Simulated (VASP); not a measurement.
# EuBi (P-6m2) in VASP: further runs, part 2 of 2

VASP 6.6.1.

### Step 4. Single point, PBE, collinear spin, ferromagnetic start

The input, INCAR:

```
SYSTEM = EuBi
ALGO = Normal
EDIFF = 1E-6
ENCUT = 520
GGA = PE
ISIF = 2
ISMEAR = 0
ISPIN = 2
LASPH = .TRUE.
LCHARG = .FALSE.
LMAXMIX = 6
LORBIT = 11
LREAL = .FALSE.
LWAVE = .FALSE.
MAGMOM = 7.44 0
NBANDS = 27
NELM = 150
PREC = Accurate
SIGMA = 0.05
```

The input, KPOINTS:

```
k-points
0
G
  10 10 8
  0 0 0
```

The input, POSCAR:

```
EuBi
1.0
    4.2571105085      0.0000000000      0.0000000000
   -2.1285552542      3.6867658471      0.0000000000
    0.0000000000      0.0000000000      4.5948271663
Eu Bi
1 1
Direct
    0.0000000000      0.0000000000      0.0000000000
    0.6666666667      0.3333333333      0.5000000000
```

Potentials or basis: VASP PAW PBE potentials, release 64 (Eu, Bi_d).

On the command line:

```console
> cat potpaw_PBE.64/Eu/POTCAR potpaw_PBE.64/Bi_d/POTCAR > POTCAR
> mpirun -np 1 vasp_std > vasp.out
```

OUTCAR:

```text
SYSTEM = EuBi
   EDIFF = 1E-6
   ENCUT = 520
   GGA = PE
   ISIF = 2
   ISMEAR = 0
   ISPIN = 2
   LASPH = .TRUE.
   LORBIT = 11
   LREAL = .FALSE.
   NELM = 150
   PREC = Accurate

 ion  position               nearest neighbor table
   1  0.000  0.000  0.000-   2 3.36   2 3.36   2 3.36   2 3.36   2 3.36   2 3.36
   2  0.667  0.333  0.500-   1 3.36   1 3.36   1 3.36   1 3.36   1 3.36   1 3.36

  LATTYP: Found a hexagonal cell.
 ALAT       =     4.2571105085
 C/A-ratio  =     1.0793300191

  Lattice vectors:

 A1 = (   4.2571105085,   0.0000000000,   0.0000000000)
 A2 = (  -2.1285552542,   3.6867658471,   0.0000000000)
 A3 = (   0.0000000000,   0.0000000000,   4.5948271663)

Analysis of symmetry for initial positions (statically):
=====================================================================
 Subroutine PRICEL returns:
 Original cell was already a primitive cell.

 Routine SETGRP: Setting up the symmetry group for a
 hexagonal supercell.

 Subroutine GETGRP returns: Found 12 space group operations
 (whereof 12 operations were pure point group operations)
 out of a pool of 24 trial point group operations.

The static configuration has the point symmetry D_3h.

Analysis of symmetry for dynamics (positions and initial velocities):
=====================================================================
 Subroutine PRICEL returns:
 Original cell was already a primitive cell.

 Routine SETGRP: Setting up the symmetry group for a
 hexagonal supercell.

 Subroutine GETGRP returns: Found 12 space group operations
 (whereof 12 operations were pure point group operations)
 out of a pool of 24 trial point group operations.

The dynamic configuration has the point symmetry D_3h.

Analysis of structural, dynamic, and magnetic symmetry:
=====================================================================
[... 153 lines left out ...]
  ext. energy  EPLUGINS =         0.00000000
  ---------------------------------------------------
  free energy    TOTEN  =       -16.60729671 eV

  energy without entropy =      -16.60448706  energy(sigma->0) =      -16.60589188

 E-fermi :   4.1010     XC(G=0):  -9.3929

 val. band max:        4.0993583817   @ k =   0.4000   0.1000   0.0000
 cond. band min:       4.1055302172   @ k =   0.3000  -0.0000   0.5000
 fundamental gap:      0.0061718354
 Fermi energy:         4.1010267564

 spin component 1

 k-point     1 :       0.0000    0.0000    0.0000
  band No.  band energies     occupation
      1     -37.2996      1.00000
      2     -17.8220      1.00000
      3     -17.8220      1.00000
      4     -17.7795      1.00000
      5     -17.7795      1.00000
      6     -17.7506      1.00000
[... 709 lines left out ...]
     26       9.6585      0.00000
     27      10.7863      0.00000

 [... further k-points ...]

 spin component 2

 k-point     1 :       0.0000    0.0000    0.0000
  band No.  band energies     occupation
      1     -34.2400      1.00000
      2     -17.8309      1.00000
      3     -17.8309      1.00000
      4     -17.7936      1.00000
      5     -17.7936      1.00000
      6     -17.7680      1.00000
[... 709 lines left out ...]
     26      10.5112      0.00000
     27      11.3685      0.00000

 [... further k-points ...]

------------------------ aborting loop because EDIFF is reached ----------------------------------------

  FORCE on cell =-STRESS in cart. coord.  units (eV):
  Direction    XX          YY          ZZ          XY          YZ          ZX
  --------------------------------------------------------------------------------------
  -------------------------------------------------------------------------------------
  Total       -0.0591871     -0.0591871     -0.1352185     -0.0000000      0.0000000     -0.0000000
  in kB       -1.3149469     -1.3149469     -3.0041190     -0.0000000      0.0000000     -0.0000000
  external PRESSURE =      -1.8780043 kB  Pullay stress =       0.0000000 kB

 VOLUME and BASIS-vectors are now :
 -----------------------------------------------------------------------------
  energy-cutoff  :      520.00
  volume of cell :       72.12
      direct lattice vectors                 reciprocal lattice vectors
     4.257110509  0.000000000  0.000000000     0.234901114  0.135620221  0.000000000
    -2.128555254  3.686765847  0.000000000     0.000000000  0.271240443  0.000000000
     0.000000000  0.000000000  4.594827166     0.000000000  0.000000000  0.217636042

 POSITION                                       TOTAL-FORCE (eV/Angst)
 -----------------------------------------------------------------------------------
      0.00000      0.00000      0.00000        -0.000000      0.000000      0.000000
      2.12856      1.22892      2.29741         0.000000      0.000000      0.000000
 -----------------------------------------------------------------------------------
    total drift:                               -0.000000      0.000000      0.000000

  FREE ENERGIE OF THE ION-ELECTRON SYSTEM (eV)
  ---------------------------------------------------
  free  energy   TOTEN  =       -16.6072967101 eV

  energy  without entropy=      -16.6044870554  energy(sigma->0) =      -16.60589188

 total charge

# of ion       s       p       d       f       tot
--------------------------------------------------
    1        2.044   5.739   0.319   6.615  14.717
    2        1.463   1.576   9.882   0.000  12.921
--------------------------------------------------
tot          3.507   7.314  10.202   6.615  27.637

 magnetization (x)

# of ion       s       p       d       f       tot
--------------------------------------------------
    1       -0.010  -0.113   0.065   6.593   6.535
    2       -0.004  -0.061   0.003   0.000  -0.063
--------------------------------------------------
tot         -0.014  -0.174   0.068   6.593   6.473
```

OSZICAR:

```text
N       E                     dE             d eps       ncg     rms          rms(c)
DAV:   1     0.268872653999E+03    0.26887E+03   -0.13657E+04 10225   0.467E+03
DAV:   2     0.321915064850E+02   -0.23668E+03   -0.21123E+03  9754   0.486E+02
[... 11 lines left out ...]
DAV:  14    -0.166072955877E+02   -0.68951E-04   -0.69787E-04 14112   0.317E-01    0.343E-01
DAV:  15    -0.166072920282E+02    0.35595E-05   -0.12486E-04 13362   0.229E-01    0.263E-01
DAV:  16    -0.166073068671E+02   -0.14839E-04   -0.88163E-05 12864   0.173E-01    0.115E-01
DAV:  17    -0.166073020596E+02    0.48075E-05   -0.31361E-05 12800   0.998E-02    0.658E-02
DAV:  18    -0.166072991961E+02    0.28635E-05   -0.73033E-06 11582   0.422E-02    0.350E-02
DAV:  19    -0.166072975097E+02    0.16864E-05   -0.39833E-06  9675   0.351E-02    0.148E-02
DAV:  20    -0.166072967101E+02    0.79954E-06   -0.25130E-06  8490   0.321E-02
   1 F= -.16607297E+02 E0= -.16605892E+02  d E =-.280965E-02  mag=     6.7937
```

stdout:

```text
POSCAR found type information on POSCAR EuBi
 POSCAR found :  2 types and       2 ions
 scaLAPACK will be used
 LDA part: xc-table for (Slater+PW92), standard interpolation
 POSCAR, INCAR and KPOINTS ok, starting setup
 FFT: planning ... GRIDC
 FFT: planning ... GRID_SOFT
 FFT: planning ... GRID
 WAVECAR not read
 entering main loop
```

It took 2.3 min on 1 thread of Intel Xeon 6975P-C (Granite Rapids), shared host; peak memory 0.39 GiB.

What came out:

```
Free energy                                           : -16.6073 eV
Pressure                                              : -0.2 GPa
Net moment                                            : 6.79 μB per cell
Site moments                                          : Eu +6.54; Bi -0.06 μB
Valence electrons inside the program's atomic spheres : Eu 14.72; Bi 12.92
```

Caveat: spin-orbit coupling is left out, which moves the levels of the heavy elements; semilocal functionals describe open f shells poorly, which spoils levels, moments and volumes.
